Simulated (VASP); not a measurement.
# Ga3Sb2As (an interface model) in VASP: single point with PBEsol

Aim: the single point of Ga3Sb2As (an interface model) with PBEsol.

Everything below comes from runs of VASP 6.6.1. Logs are shortened: lines on timing, memory, paths and dates and some standing lists are left out, and cuts for length are marked.

## Step 1: The cell of the first run

The cell holds layers of an interface, 12 atoms: a = 4.002 Å, b = 4.002 Å, c = 18.669 Å, α = 90.00°, β = 90.00°, γ = 90.00°.

## Step 2: Single point, PBEsol

The input, INCAR:

```
SYSTEM = Ga3Sb2As
PREC = Accurate
ENCUT = 400
EDIFF = 1E-6
ISMEAR = -1
SIGMA = 0.05
LREAL = .FALSE.
LASPH = .TRUE.
NELM = 120
ALGO = Normal
ISIF = 2
LWAVE = .FALSE.
LCHARG = .FALSE.
GGA = PS
NBANDS = 66
GGA_COMPAT = .FALSE.
```

The input, KPOINTS:

```
regular mesh
0
G
  6 6 1
  0 0 0
```

The input, POSCAR:

```
Ga3Sb2As
1.0
    2.8300000000      2.8300000000      0.0000000000
   -2.8300000000      2.8300000000      0.0000000000
    0.0000000000      0.0000000000     18.6690792621
Ga As Sb
6 2 4
Direct
    0.0000000000      0.0000000000      0.0009170000
    0.0000000000      0.0000000000      0.3039270000
    0.0000000000      0.0000000000      0.6524220000
    0.5000000000      0.5000000000      0.1524220000
    0.5000000000      0.5000000000      0.4782510000
    0.5000000000      0.5000000000      0.8265930000
    0.5000000000      0.0000000000      0.0765610000
    0.0000000000      0.5000000000      0.2282830000
    0.5000000000      0.0000000000      0.3914030000
    0.5000000000      0.0000000000      0.7394760000
    0.0000000000      0.5000000000      0.5653670000
    0.0000000000      0.5000000000      0.9134410000
```

Potentials or basis: VASP PAW PBE potentials, release 64 (Ga_d, As, Sb).

Run with:

```bash
cat potpaw_PBE.64/Ga_d/POTCAR potpaw_PBE.64/As/POTCAR potpaw_PBE.64/Sb/POTCAR > POTCAR
mpirun -np 1 vasp_std > vasp.out
```

OUTCAR:

```text
SYSTEM = Ga3Sb2As
   PREC = Accurate
   ENCUT = 400
   EDIFF = 1E-6
   ISMEAR = -1
   LREAL = .FALSE.
   LASPH = .TRUE.
   NELM = 120
   ISIF = 2
   GGA = PS

 ion  position               nearest neighbor table
   1  0.000  0.000  0.001-   7 2.45   7 2.45  12 2.58  12 2.58
   2  0.000  0.000  0.304-   8 2.45   8 2.45   9 2.58   9 2.58
   3  0.000  0.000  0.652-  10 2.58  10 2.58  11 2.58  11 2.58
   4  0.500  0.500  0.152-   8 2.45   8 2.45   7 2.45   7 2.45
   5  0.500  0.500  0.478-   9 2.58   9 2.58  11 2.58  11 2.58
   6  0.500  0.500  0.827-  12 2.58  12 2.58  10 2.58  10 2.58
   7  0.500  0.000  0.077-   1 2.45   1 2.45   4 2.45   4 2.45
   8  0.000  0.500  0.228-   2 2.45   2 2.45   4 2.45   4 2.45
   9  0.500  0.000  0.391-   5 2.58   5 2.58   2 2.58   2 2.58
  10  0.500  0.000  0.739-   3 2.58   3 2.58   6 2.58   6 2.58
  11  0.000  0.500  0.565-   3 2.58   3 2.58   5 2.58   5 2.58
  12  0.000  0.500  0.913-   6 2.58   6 2.58   1 2.58   1 2.58

  LATTYP: Found a simple tetragonal cell.
 ALAT       =     4.0022243815
 C/A-ratio  =     4.6646758109

  Lattice vectors:

 A1 = (   2.8300000000,   2.8300000000,   0.0000000000)
 A2 = (  -2.8300000000,   2.8300000000,   0.0000000000)
 A3 = (   0.0000000000,   0.0000000000,  18.6690792621)

Analysis of symmetry for initial positions (statically):
=====================================================================
 Subroutine PRICEL returns:
 Original cell was already a primitive cell.

 Routine SETGRP: Setting up the symmetry group for a
 simple tetragonal supercell.

 Subroutine GETGRP returns: Found  8 space group operations
 (whereof  4 operations were pure point group operations)
 out of a pool of 16 trial point group operations.

The static configuration has the point symmetry C_2v.
 The point group associated with its full space group is D_2d.

Analysis of symmetry for dynamics (positions and initial velocities):
=====================================================================
 Subroutine PRICEL returns:
 Original cell was already a primitive cell.

 Routine SETGRP: Setting up the symmetry group for a
 simple tetragonal supercell.

 Subroutine GETGRP returns: Found  8 space group operations
 (whereof  4 operations were pure point group operations)
 out of a pool of 16 trial point group operations.

The dynamic configuration has the point symmetry C_2v.
 The point group associated with its full space group is D_2d.

 Subroutine INISYM returns: Found  8 space group operations
 (whereof  4 operations are pure point group operations),
 and found     1 'primitive' translations

----------------------------------------------------------------------------------------

                                     Primitive cell

  volume of cell :     299.0376

  direct lattice vectors                    reciprocal lattice vectors
     2.830000000  2.830000000  0.000000000     0.176678445  0.176678445  0.000000000
    -2.830000000  2.830000000  0.000000000    -0.176678445  0.176678445  0.000000000
     0.000000000  0.000000000 18.669079262     0.000000000  0.000000000  0.053564506

  length of vectors
     4.002224382  4.002224382 18.669079262     0.249861053  0.249861053  0.053564506

  position of ions in fractional coordinates (direct lattice)
     0.000000000  0.000000000  0.000917000
     0.000000000  0.000000000  0.303927000
     0.000000000  0.000000000  0.652422000
     0.500000000  0.500000000  0.152422000
     0.500000000  0.500000000  0.478251000
     0.500000000  0.500000000  0.826593000
     0.500000000  0.000000000  0.076561000
     0.000000000  0.500000000  0.228283000
     0.500000000  0.000000000  0.391403000
     0.500000000  0.000000000  0.739476000
     0.000000000  0.500000000  0.565367000
     0.000000000  0.500000000  0.913441000

  ion indices of the primitive-cell ions
   primitive index   ion index
                 1           1
                 2           2
                 3           3
                 4           4
                 5           5
                 6           6
                 7           7
                 8           8
                 9           9
                10          10
                11          11
                12          12

----------------------------------------------------------------------------------------

 KPOINTS: regular mesh

Automatic generation of k-mesh.
 Grid dimensions read from file:
 generate k-points for:    6    6    1

 Generating k-lattice:

  Cartesian coordinates                     Fractional coordinates (reciprocal lattice)
     0.029446408  0.029446408  0.000000000     0.166666667  0.000000000  0.000000000
    -0.029446408  0.029446408  0.000000000     0.000000000  0.166666667  0.000000000
     0.000000000  0.000000000  0.053564506     0.000000000  0.000000000  1.000000000

  Length of vectors
     0.041643509  0.041643509  0.053564506

  Shift w.r.t. Gamma in fractional coordinates (k-lattice)
     0.000000000  0.000000000  0.000000000

 Subroutine IBZKPT returns following result:
 ===========================================

 Found     10 irreducible k-points:

 Following reciprocal coordinates:
            Coordinates               Weight
  0.000000  0.000000  0.000000      1.000000
  0.166667  0.000000  0.000000      4.000000
  0.333333  0.000000  0.000000      4.000000
  0.500000  0.000000  0.000000      2.000000
  0.166667  0.166667  0.000000      4.000000
  0.333333  0.166667  0.000000      8.000000
  0.500000  0.166667  0.000000      4.000000
  0.333333  0.333333  0.000000      4.000000
  0.500000  0.333333  0.000000      4.000000
  0.500000  0.500000  0.000000      1.000000
   k-points           NKPTS =     10   k-points in BZ     NKDIM =     10   number of bands    NBANDS=     66
   number of dos      NEDOS =    301   number of ions     NIONS =     12
   total plane-waves  NPLWV =  98784
   dimension x,y,z NGX =    28 NGY =   28 NGZ =  126
   dimension x,y,z NGXF=    56 NGYF=   56 NGZF=  252
   ions per type =               6   2   4
   NGX,Y,Z   is equivalent  to a cutoff of  11.63, 11.63, 11.22 a.u.
   NGXF,Y,Z  is equivalent  to a cutoff of  23.26, 23.26, 22.44 a.u.
 SYSTEM =  Ga3Sb2As
   PREC   = accura    normal or accurate (medium, high low for compatibility)
   ISTART =      0    job   : 0-new  1-cont  2-samecut
   ICHARG =      2    charge: 1-file 2-atom 10-const
   ISPIN  =      1    spin polarized calculation?
   LNONCOLLINEAR =      F non collinear calculations
   LSORBIT =      F    spin-orbit coupling
   LASPH  =      T    aspherical Exc in radial PAW
   ENCUT  =  400.0 eV  29.40 Ry    5.42 a.u.   6.53  6.53 30.44*2*pi/ulx,y,z
   NELM   =    120;   NELMIN=  2; NELMDL= -5     # of ELM steps
   EDIFF  = 0.1E-05   stopping-criterion for ELM
   LREAL  =      F    real-space projection
   EDIFFG = 0.1E-04   stopping-criterion for IOM
   NSW    =      0    number of steps for IOM
   IBRION =     -1    ionic relax: 0-MD 1-quasi-New 2-CG
   NFREE  =      0    steps in history (QN), initial steepest desc. (CG)
   ISIF   =      2    stress and relaxation
   ISYM   =      2    0-nonsym 1-usesym 2-fastsym
   POTIM  = 0.5000    time-step for ionic-motion
   TEBEG  =    0.0;   TEEND  =   0.0 temperature during run
   PSTRESS=    0.0 pullay stress
   NELECT =     108.0000    total number of electrons
   NUPDOWN=      -1.0000    fix difference up-down
   EMIN   =  10.00;   EMAX   =-10.00  energy-range for DOS
   EFERMI =   0.00;   METHOD = LEGACY
   ISMEAR =    -1;   SIGMA  =   0.05  broadening in eV -4-tet -1-fermi 0-gaus
   EFERMI_NEDOS =   21; number of points for ismear=-14 and -15
   IALGO  =     38    algorithm
   IMIX   =      4    mixing-type and parameters
     AMIX     =   0.40;   BMIX     =  1.00
     AMIX_MAG =   1.60;   BMIX_MAG =  1.00
  volume/ion in A,a.u.               =      24.92       168.17
  Fermi-wavevector in a.u.,A,eV,Ry     =   1.165845  2.203128 18.492966  1.359195
  Thomas-Fermi vector in A             =   2.302366
   LORBIT       =      0    0 simple, 1 ext, 2 COOP (PROOUT), +10 PAW based schemes
   GGA     = PS    functional components
   LHFCALC =     F    Hartree Fock is set to
   AEXX    =    0.0000 exact exchange contribution
   IVDW    =     0    specifies the selected vdW correction
   LEPSILON=     F    determine dielectric tensor
   LRPA    =     F    only Hartree local field effects (RPA)
 non-spin polarized calculation
  energy-cutoff  :      400.00
  volume of cell :      299.04
 maximum number of plane-waves:      5501
 NGX is ok and might be reduce to    28

 number of electron     108.0000088 magnetization

 Free energy of the ion-electron system (eV)
  ---------------------------------------------------
  ext. energy  EPLUGINS =         0.00000000
  ---------------------------------------------------
  free energy    TOTEN  =       -49.85732461 eV

  energy without entropy =      -49.84688417  energy(sigma->0) =      -49.85210439

 E-fermi :   5.5465     XC(G=0):  -9.7159

 val. band max:        5.5137766053   @ k =   0.0000   0.0000   0.0000
 cond. band min:       5.7048726427   @ k =   0.3333   0.0000   0.0000
 fundamental gap:      0.1910960374
 Fermi energy:         5.5465086671

 k-point     1 :       0.0000    0.0000    0.0000
  band No.  band energies     occupation
      1     -10.1084      2.00000
      2     -10.0127      2.00000
      3     -10.0127      2.00000
      4     -10.0080      2.00000
      5      -9.9864      2.00000
      6      -9.9676      2.00000
[... 58 lines left out ...]
     65       8.1461      0.00000
     66       8.1819      0.00000

 k-point     2 :       0.1667    0.0000    0.0000
  band No.  band energies     occupation
      1     -10.1046      2.00000
      2     -10.0362      2.00000
      3     -10.0117      2.00000
      4      -9.9927      2.00000
      5      -9.9818      2.00000
      6      -9.9643      2.00000
[... 58 lines left out ...]
     65       8.6891      0.00000
     66       8.9718      0.00000

 k-point     3 :       0.3333    0.0000    0.0000
  band No.  band energies     occupation
      1     -10.0991      2.00000
      2     -10.0638      2.00000
      3     -10.0097      2.00000
      4      -9.9840      2.00000
      5      -9.9764      2.00000
      6      -9.9595      2.00000
[... 472 lines left out ...]
     65       8.9488      0.00000
     66       8.9990      0.00000

 k-point    10 :       0.5000    0.5000    0.0000
  band No.  band energies     occupation
      1     -10.1119      2.00000
      2     -10.1118      2.00000
      3      -9.9890      2.00000
      4      -9.9887      2.00000
      5      -9.9827      2.00000
      6      -9.9709      2.00000
[... 58 lines left out ...]
     65       7.6259      0.00000
     66       7.6259      0.00000

------------------------ aborting loop because EDIFF is reached ----------------------------------------

  FORCE on cell =-STRESS in cart. coord.  units (eV):
  Direction    XX          YY          ZZ          XY          YZ          ZX
  --------------------------------------------------------------------------------------
  -------------------------------------------------------------------------------------
  Total       11.0620665     11.0620665      0.1038663      0.0000000      0.0000000      0.0000000
  in kB       59.2681103     59.2681103      0.5564925      0.0000000      0.0000000      0.0000000
  external PRESSURE =      39.6975711 kB  Pullay stress =       0.0000000 kB

 VOLUME and BASIS-vectors are now :
 -----------------------------------------------------------------------------
  energy-cutoff  :      400.00
  volume of cell :      299.04
      direct lattice vectors                 reciprocal lattice vectors
     2.830000000  2.830000000  0.000000000     0.176678445  0.176678445  0.000000000
    -2.830000000  2.830000000  0.000000000    -0.176678445  0.176678445  0.000000000
     0.000000000  0.000000000 18.669079262     0.000000000  0.000000000  0.053564506

 POSITION                                       TOTAL-FORCE (eV/Angst)
 -----------------------------------------------------------------------------------
      0.00000      0.00000      0.01712         0.000000     -0.000000      0.011229
      0.00000      0.00000      5.67404         0.000000     -0.000000     -0.011229
      0.00000      0.00000     12.18012         0.000000     -0.000000     -0.000000
      0.00000      2.83000      2.84558         0.000000     -0.000000     -0.000000
      0.00000      2.83000      8.92851        -0.000000      0.000000     -0.005209
      0.00000      2.83000     15.43173        -0.000000     -0.000000      0.005209
      1.41500      1.41500      1.42932         0.000000     -0.000000     -0.007920
     -1.41500      1.41500      4.26183         0.000000     -0.000000      0.007920
      1.41500      1.41500      7.30713         0.000000     -0.000000      0.006685
      1.41500      1.41500     13.80534         0.000000     -0.000000     -0.003007
     -1.41500      1.41500     10.55488         0.000000     -0.000000      0.003007
     -1.41500      1.41500     17.05310         0.000000     -0.000000     -0.006685
 -----------------------------------------------------------------------------------
    total drift:                               -0.000000      0.000000      0.001634

  FREE ENERGIE OF THE ION-ELECTRON SYSTEM (eV)
  ---------------------------------------------------
  free  energy   TOTEN  =       -49.8573246110 eV

  energy  without entropy=      -49.8468841664  energy(sigma->0) =      -49.85210439
```

It took 3.1 min on 1 thread of Oxide Virtual Turin-like, shared host; peak memory 0.33 GiB.

Results:

* Free energy: -49.8573 eV
* Pressure: 4.0 GPa
* Largest force: 0.011 eV/Å
* Band gap on the k mesh: 0.03 eV

Forces in eV/Å, atoms in the order of the input:
```
Ga   0.000  0.000  0.011
Ga   0.000  0.000 -0.011
Ga   0.000  0.000  0.000
Ga   0.000  0.000  0.000
Ga   0.000  0.000 -0.005
Ga   0.000  0.000  0.005
As   0.000  0.000 -0.008
As   0.000  0.000  0.008
Sb   0.000  0.000  0.007
Sb   0.000  0.000 -0.003
Sb   0.000  0.000  0.003
Sb   0.000  0.000 -0.007
```

Caveat: the smearing spreads over this small gap; semilocal functionals underestimate gaps, and a narrow one can read as zero; the PAW data sets were made with another functional, which shifts forces and pressure a little; spin-orbit coupling is left out, which moves the levels of the heavy elements.

The gap in the log of VASP goes by the Fermi energy; the results here count the filled bands.